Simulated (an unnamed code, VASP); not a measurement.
One calculation of BP, two programs

```xyz
2
Lattice="3.0970 0.0000 0.0000 -1.5485 2.6821 0.0000 0.0000 0.0000 28.0000" Properties=species:S:1:pos:R:3 pbc="T T T"
B     0.0000    1.7881   14.4285
P     1.5485    0.8940   13.5715
```

Alike in both runs: task single point; functional PBE; k mesh 12 × 12 × 1; occupations gaussian, width 0.02 eV; no spin polarisation.

|  | VASP | unnamed code |
| --- | --- | --- |
| version | VASP 6.6.1 | unnamed code |
| potentials or method | VASP PAW PBE potentials, release 64 (B, P) | scalar-relativistic, plane waves, PAW |
| plane-wave cutoff (eV) | 420 | 420 |
| valence electrons in the cell | 8 | 8 |

|  | VASP | unnamed code | unnamed code less VASP |
| --- | --- | --- | --- |
| gap on the k mesh at the Fermi level (eV) | none | none | - |
| rms of the force components (eV/Å) | 2.542 | 2.549 | +0.0064 |

Atom by atom the forces differ by 0.006 eV/Å (rms over components). A gap of «none» marks a metal or a gap that the smearing closes.

Run times:

|  | VASP | unnamed code |
| --- | --- | --- |
| wall time | not given | 3.5 s |
| run on | 1 core | 1 thread |
| processor | Intel Xeon 8259CL | AMD EPYC 7R43 (Zen 3) |
| launch command | `mpirun -np 1 vasp_std > vasp.out` | `dft run input.yaml --threads 1 --pin off --max-ram 3072MiB --backend cpu --events-out ev --progress --plain --runs-dir out` |

Each run was timed once on a shared host, so it is rough. A time includes anything else that the run computed. The unnamed code was a development build. These times show the scale of the cost.
